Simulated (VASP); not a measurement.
Runs of VASP 6.6.1 on AlGa. The structure is that of space group Fm-3m (No. 225), or close to it. The cells are those of the table. The cell was generated, and may not be a known phase.

```tsv
task	cell	k mesh	gap on the mesh (eV)	pressure (GPa)	relaxed volume (Å³/atom)
single point	a = 3.811 Å, angles 60.0°, 2 atoms	18 × 18 × 18	none	0.0	-
single point	a = 3.804 Å, angles 60.0°, 2 atoms	6 × 6 × 6	none	0.0	-
relaxation of cell and atoms	relaxed from a = 3.804 Å, angles 60.0°, 2 atoms	18 × 18 × 18	none	0.0	(a)
single point	a = 3.632 Å, angles 60.0°, 2 atoms	6 × 6 × 6	none	10.5	-
relaxation of cell and atoms	relaxed from a = 3.632 Å, angles 60.0°, 2 atoms	6 × 6 × 6	none	0.0	19.47
```

Alike in all rows: level PBE; potentials or basis VASP PAW PBE potentials, release 64 (Al, Ga_d); no spin polarisation; cutoff (eV) 500; smearing gaussian 0.1 eV.

**Question.** Estimate the missing entries.

**Answer.** (a) 19.59.

Caveats: the cell stands under pressure (at least some runs).

A k mesh can miss the band edges, and the runs leave out spin-orbit coupling on Ga.

A gap of «none» marks levels without a gap at the run's occupations.

Wall time of the runs with 2 atoms in the input: PBE single point (3 runs), 8.3 to 64 s each; PBE cell relaxation (2 runs), 20 to 96 s each. They ran on one MPI rank of Intel Xeon (Emerald Rapids) or Intel Xeon 8481C. Launch command: `mpirun -np 1 vasp_std > vasp.out`. Each time covers all that its run computed. The hosts were shared with other jobs.
